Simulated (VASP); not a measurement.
# HfO2 in VASP: relaxation of the atoms with PBE+D3(BJ)

Aim: the relaxation of the atoms of HfO2 with PBE+D3(BJ).

Everything below comes from runs of VASP 6.6.1. Logs are shortened: lines on timing, memory, paths and dates and some standing lists are left out, and cuts for length are marked.

## Step 1: The cell of the first run

The cell holds a slab with vacuum, 6 atoms: a = 3.109 Å, b = 3.109 Å, c = 22.164 Å, α = 90.00°, β = 90.00°, γ = 120.00°.

## Step 2: Relaxation of the atoms, PBE+D3(BJ)

INCAR reads:

```
PREC = Accurate
ENCUT = 520
EDIFF = 1E-7
ISMEAR = 0
SIGMA = 0.05
LREAL = F
LASPH = T
NELM = 120
ALGO = Normal
ISIF = 2
LWAVE = F
LCHARG = F
LDIPOL = T
IDIPOL = 3
DIPOL = 0.5 0.5 0.371
GGA = PE
IVDW = 12
IBRION = 2
NSW = 40
EDIFFG = -0.003
GGA_COMPAT = F
NELMIN = 4
NELMDL = -8
```

KPOINTS reads:

```
Automatic mesh
0
Gamma
  9 9 1
```

POSCAR reads:

```
HfO2
1.0
    3.1091093466      0.0000000000      0.0000000000
   -1.5545546733      2.6925676773      0.0000000000
    0.0000000000      0.0000000000     22.1636671872
Hf O
2 4
Selective dynamics
Direct
    0.0000000000      0.0000000000      0.2556398609  F F T
    0.0000000000      0.0000000000      0.4871824820  F F T
    0.3333333333      0.6666666667      0.3082447294  F F T
    0.3333333333      0.6666666667      0.2030349924  F F F
    0.3333333333      0.6666666667      0.5397873504  F F T
    0.3333333333      0.6666666667      0.4345776135  F F T
```

Potentials or basis: VASP PAW PBE potentials, release 64 (Hf_pv, O).

The run is started by

```
$ cat potpaw_PBE.64/Hf_pv/POTCAR potpaw_PBE.64/O/POTCAR > POTCAR
$ mpirun -np 1 vasp_std > vasp.out
```

OUTCAR:

```text
PREC = Accurate
   ENCUT = 520
   EDIFF = 1E-7
   ISMEAR = 0
   LREAL = F
   LASPH = T
   NELM = 120
   ISIF = 2
   GGA = PE
   IVDW = 12
   IBRION = 2
   NSW = 40
   EDIFFG = -0.003
   NELMIN = 4
   NELMDL = -8
 IVDW          = 12

 ion  position               nearest neighbor table
   1  0.000  0.000  0.256-   4 2.14   3 2.14   4 2.14   3 2.14   4 2.14   3 2.14
   2  0.000  0.000  0.487-   5 2.14   5 2.14   5 2.14   6 2.14   6 2.14   6 2.14
   3  0.333  0.667  0.308-   1 2.14   1 2.14   1 2.14
   4  0.333  0.667  0.203-   1 2.14   1 2.14   1 2.14
   5  0.333  0.667  0.540-   2 2.14   2 2.14   2 2.14
   6  0.333  0.667  0.435-   2 2.14   2 2.14   2 2.14

  LATTYP: Found a hexagonal cell.
 ALAT       =     3.1091093466
 C/A-ratio  =     7.1286226107

  Lattice vectors:

 A1 = (   3.1091093466,   0.0000000000,   0.0000000000)
 A2 = (  -1.5545546733,   2.6925676773,   0.0000000000)
 A3 = (   0.0000000000,   0.0000000000,  22.1636671872)

Analysis of symmetry for initial positions (statically):
=====================================================================
 Subroutine PRICEL returns:
 Original cell was already a primitive cell.

 Routine SETGRP: Setting up the symmetry group for a
 hexagonal supercell.

 Subroutine GETGRP returns: Found 12 space group operations
 (whereof  6 operations were pure point group operations)
 out of a pool of 24 trial point group operations.

The static configuration has the point symmetry C_3v.
 The point group associated with its full space group is D_3h.

Analysis of symmetry for dynamics (positions and initial velocities):
=====================================================================
 Subroutine PRICEL returns:
 Original cell was already a primitive cell.

 Routine SETGRP: Setting up the symmetry group for a
 hexagonal supercell.

 Subroutine GETGRP returns: Found 12 space group operations
 (whereof  6 operations were pure point group operations)
 out of a pool of 24 trial point group operations.

The dynamic configuration has the point symmetry C_3v.
 The point group associated with its full space group is D_3h.

Analysis of constrained symmetry for selective dynamics:
=====================================================================
 Subroutine PRICEL returns:
 Original cell was already a primitive cell.

 Routine SETGRP: Setting up the symmetry group for a
 hexagonal supercell.

 Subroutine GETGRP returns: Found  6 space group operations
 (whereof  6 operations were pure point group operations)
 out of a pool of 24 trial point group operations.

The constrained configuration has the point symmetry C_3v.

 Subroutine INISYM returns: Found  6 space group operations
 (whereof  6 operations are pure point group operations),
 and found     1 'primitive' translations

----------------------------------------------------------------------------------------

                                     Primitive cell

  volume of cell :     185.5429

  direct lattice vectors                    reciprocal lattice vectors
     3.109109347  0.000000000  0.000000000     0.321635520  0.185696354  0.000000000
    -1.554554673  2.692567677  0.000000000     0.000000000  0.371392708  0.000000000
     0.000000000  0.000000000 22.163667187     0.000000000  0.000000000  0.045118887

  length of vectors
     3.109109347  3.109109347 22.163667187     0.371392708  0.371392708  0.045118887

  position of ions in fractional coordinates (direct lattice)
     0.000000000  0.000000000  0.255639861
     0.000000000  0.000000000  0.487182482
     0.333333333  0.666666667  0.308244729
     0.333333333  0.666666667  0.203034992
     0.333333333  0.666666667  0.539787350
     0.333333333  0.666666667  0.434577613

  ion indices of the primitive-cell ions
   primitive index   ion index
                 1           1
                 2           2
                 3           3
                 4           4
                 5           5
                 6           6

----------------------------------------------------------------------------------------

 KPOINTS: Automatic mesh

Automatic generation of k-mesh.
 Grid dimensions read from file:
 generate k-points for:    9    9    1

 Generating k-lattice:

  Cartesian coordinates                     Fractional coordinates (reciprocal lattice)
     0.035737280  0.020632928  0.000000000     0.111111111  0.000000000  0.000000000
     0.000000000  0.041265856  0.000000000     0.000000000  0.111111111  0.000000000
     0.000000000  0.000000000  0.045118887     0.000000000  0.000000000  1.000000000

  Length of vectors
     0.041265856  0.041265856  0.045118887

  Shift w.r.t. Gamma in fractional coordinates (k-lattice)
     0.000000000  0.000000000  0.000000000

 Subroutine IBZKPT returns following result:
 ===========================================

 Found     12 irreducible k-points:

 Following reciprocal coordinates:
            Coordinates               Weight
  0.000000  0.000000  0.000000      1.000000
  0.111111 -0.000000  0.000000      6.000000
  0.222222 -0.000000  0.000000      6.000000
  0.333333  0.000000  0.000000      6.000000
  0.444444 -0.000000  0.000000      6.000000
  0.111111  0.111111  0.000000      6.000000
  0.222222  0.111111  0.000000     12.000000
  0.333333  0.111111  0.000000     12.000000
  0.444444  0.111111  0.000000      6.000000
  0.222222  0.222222  0.000000      6.000000
  0.333333  0.222222  0.000000     12.000000
  0.333333  0.333333  0.000000      2.000000
   k-points           NKPTS =     12   k-points in BZ     NKDIM =     12   number of bands    NBANDS=     26
   number of dos      NEDOS =    301   number of ions     NIONS =      6
   total plane-waves  NPLWV =  96768
   dimension x,y,z NGX =    24 NGY =   24 NGZ =  168
   dimension x,y,z NGXF=    48 NGYF=   48 NGZF=  336
   ions per type =               2   4
   NGX,Y,Z   is equivalent  to a cutoff of  12.83, 12.83, 12.60 a.u.
   NGXF,Y,Z  is equivalent  to a cutoff of  25.67, 25.67, 25.20 a.u.
 SYSTEM =  unknown system
   PREC   = accura    normal or accurate (medium, high low for compatibility)
   ISTART =      0    job   : 0-new  1-cont  2-samecut
   ICHARG =      2    charge: 1-file 2-atom 10-const
   ISPIN  =      1    spin polarized calculation?
   LNONCOLLINEAR =      F non collinear calculations
   LSORBIT =      F    spin-orbit coupling
   LASPH  =      T    aspherical Exc in radial PAW
   ENCUT  =  520.0 eV  38.22 Ry    6.18 a.u.   5.78  5.78 41.21*2*pi/ulx,y,z
   NELM   =    120;   NELMIN=  4; NELMDL= -8     # of ELM steps
   EDIFF  = 0.1E-06   stopping-criterion for ELM
   LREAL  =      F    real-space projection
   EDIFFG = -.3E-02   stopping-criterion for IOM
   NSW    =     40    number of steps for IOM
   IBRION =      2    ionic relax: 0-MD 1-quasi-New 2-CG
   NFREE  =      1    steps in history (QN), initial steepest desc. (CG)
   ISIF   =      2    stress and relaxation
   ISYM   =      2    0-nonsym 1-usesym 2-fastsym
   POTIM  = 0.5000    time-step for ionic-motion
   TEBEG  =    0.0;   TEEND  =   0.0 temperature during run
   PSTRESS=    0.0 pullay stress
   NELECT =      44.0000    total number of electrons
   NUPDOWN=      -1.0000    fix difference up-down
   EMIN   =  10.00;   EMAX   =-10.00  energy-range for DOS
   EFERMI =   0.00;   METHOD = LEGACY
   ISMEAR =     0;   SIGMA  =   0.05  broadening in eV -4-tet -1-fermi 0-gaus
   EFERMI_NEDOS =   21; number of points for ismear=-14 and -15
   IALGO  =     38    algorithm
   IMIX   =      4    mixing-type and parameters
     AMIX     =   0.40;   BMIX     =  1.00
     AMIX_MAG =   1.60;   BMIX_MAG =  1.00
  volume/ion in A,a.u.               =      30.92       208.68
  Fermi-wavevector in a.u.,A,eV,Ry     =   1.013315  1.914887 13.970551  1.026807
  Thomas-Fermi vector in A             =   2.146476
   LORBIT       =      0    0 simple, 1 ext, 2 COOP (PROOUT), +10 PAW based schemes
   GGA     = PE    functional components
   LHFCALC =     F    Hartree Fock is set to
   AEXX    =    0.0000 exact exchange contribution
   IVDW    =    12    specifies the selected vdW correction
   LEPSILON=     F    determine dielectric tensor
   LRPA    =     F    only Hartree local field effects (RPA)
 conjugate gradient relaxation of ions
 non-spin polarized calculation
 Gauss-broadening in eV      SIGMA  =   0.05
  energy-cutoff  :      520.00
  volume of cell :      185.54
 maximum number of plane-waves:      5020
 NGX is ok and might be reduce to    24
   NGX = 11   NGY = 11   NGZ = 83

--------------------------------------- Ionic step        1  -------------------------------------------

 number of electron      43.9999988 magnetization

 Free energy of the ion-electron system (eV)
  ---------------------------------------------------
  ext. energy  EPLUGINS =         0.00000000
  ---------------------------------------------------
  free energy    TOTEN  =       -56.19916294 eV

  energy without entropy =      -56.19916294  energy(sigma->0) =      -56.19916294

------------------------ aborting loop because EDIFF is reached ----------------------------------------

 Edisp (eV)   -0.86812

 E8    (eV) :    -0.3867
[... 117 lines left out ...]
  FREE ENERGIE OF THE ION-ELECTRON SYSTEM (eV)
  ---------------------------------------------------
  free  energy   TOTEN  =       -57.0717901381 eV

  energy  without entropy=      -57.0717901381  energy(sigma->0) =      -57.07179014

 vacuum level on the upper side and lower side of the slab       (xc-potential included)        -0.054         0.029

 dipolmoment           0.000000      0.000000      0.000033 electrons x Angstroem

[... ionic steps 4 to 29 ...]

--------------------------------------- Ionic step       30  -------------------------------------------

 number of electron      43.9999987 magnetization

------------------------ aborting loop because EDIFF is reached ----------------------------------------
[... 83 lines left out ...]
--------------------------------------- Ionic step       32  -------------------------------------------

 number of electron      43.9999987 magnetization

 dipolmoment           0.000000      0.000000     -0.000082 electrons x Angstroem

 Free energy of the ion-electron system (eV)
  ---------------------------------------------------
  ext. energy  EPLUGINS =         0.00000000
  ---------------------------------------------------
  free energy    TOTEN  =       -56.26174148 eV

  energy without entropy =      -56.26174148  energy(sigma->0) =      -56.26174148

 E-fermi :  -3.4722     XC(G=0):  -5.0347

 val. band max:       -3.7014461733   @ k =   0.1111   0.1111   0.0000
 cond. band min:      -1.8065009272   @ k =   0.2222   0.2222   0.0000
 fundamental gap:      1.8949452461
 Fermi energy:        -3.4721645763

 k-point     1 :       0.0000    0.0000    0.0000
  band No.  band energies     occupation
      1     -33.7662      2.00000
      2     -33.7657      2.00000
      3     -33.3869      2.00000
      4     -33.3869      2.00000
      5     -33.3868      2.00000
      6     -33.3868      2.00000
[... 337 lines left out ...]
     25       1.0688      0.00000
     26       1.1490      0.00000

------------------------ aborting loop because EDIFF is reached ----------------------------------------

 vacuum level on the upper side and lower side of the slab       (xc-potential included)        -0.109        -0.111

 Edisp (eV)   -0.83313

 E8    (eV) :    -0.3697

  FORCE on cell =-STRESS in cart. coord.  units (eV):
  Direction    XX          YY          ZZ          XY          YZ          ZX
  --------------------------------------------------------------------------------------
  -------------------------------------------------------------------------------------
  Total      -1.07595    -1.07595    -0.12319     0.00000     0.00000     0.00000
  in kB      -9.29091    -9.29091    -1.06376     0.00000     0.00000     0.00000
  external pressure =       -6.55 kB  Pullay stress =        0.00 kB
[... 21 lines left out ...]
  FREE ENERGIE OF THE ION-ELECTRON SYSTEM (eV)
  ---------------------------------------------------
  free  energy   TOTEN  =       -57.0948744512 eV

  energy  without entropy=      -57.0948744512  energy(sigma->0) =      -57.09487445

 reached required accuracy - stopping structural energy minimisation

 vacuum level on the upper side and lower side of the slab         4.222         4.221
```

Run time: 29 min. Hardware: 1 thread of Intel Xeon 8259CL, shared host; peak memory 0.34 GiB.

Results:

```yaml
Free_energy: -57.0949 eV
Energy_gained_by_relaxing: 4.6 meV/atom
Ionic_steps: 32
Band_gap_on_the_k_mesh: 1.89 eV (least direct gap 1.96 eV)
Dispersion_energy_per_atom: -0.139 eV
```

The path:
```csv
step,energy change (eV),largest force on free atoms (eV/Å),pressure (GPa)
1,0.0000,0.3135,-0.82
2,-0.0044,0.2146,-0.36
3,-0.0045,0.1876,-0.42
4,-0.0061,0.1282,-0.34
5,-0.0062,0.1458,-0.32
6,-0.0070,0.0688,-0.33
7,-0.0071,0.0813,-0.33
8,-0.0079,0.0849,-0.34
9,-0.0101,0.1303,-0.36
10,-0.0127,0.2432,-0.39
11,-0.0105,0.6303,-0.45
12,-0.0130,0.3515,-0.41
13,-0.0132,0.3489,-0.41
14,-0.0137,0.3417,-0.42
15,-0.0146,0.3274,-0.43
16,-0.0162,0.2991,-0.45
17,-0.0192,0.2427,-0.50
18,-0.0235,0.1297,-0.58
19,-0.0263,0.1505,-0.75
20,-0.0263,0.1285,-0.73
21,-0.0267,0.1032,-0.72
22,-0.0272,0.0565,-0.70
23,-0.0271,0.1274,-0.67
24,-0.0273,0.0866,-0.69
25,-0.0275,0.0376,-0.68
26,-0.0276,0.0133,-0.67
27,-0.0276,0.0137,-0.67
28,-0.0276,0.0059,-0.66
29,-0.0276,0.0056,-0.66
30,-0.0276,0.0049,-0.66
31,-0.0276,0.0051,-0.66
32,-0.0276,0.0024,-0.65
```

Final structure:
```xyz
6
Lattice="3.1091 0.0000 0.0000 -1.5546 2.6926 0.0000 0.0000 0.0000 22.1637" Properties=species:S:1:pos:R:3 pbc="T T T"
Hf    0.0000    0.0000    5.6612
Hf    0.0000    0.0000   11.1273
O     0.0000    1.7950    6.8202
O     0.0000    1.7950    4.5000
O     0.0000    1.7950   12.2883
O     0.0000    1.7950    9.9684
```

Caveat: spin-orbit coupling is left out, which moves the levels of the heavy elements.
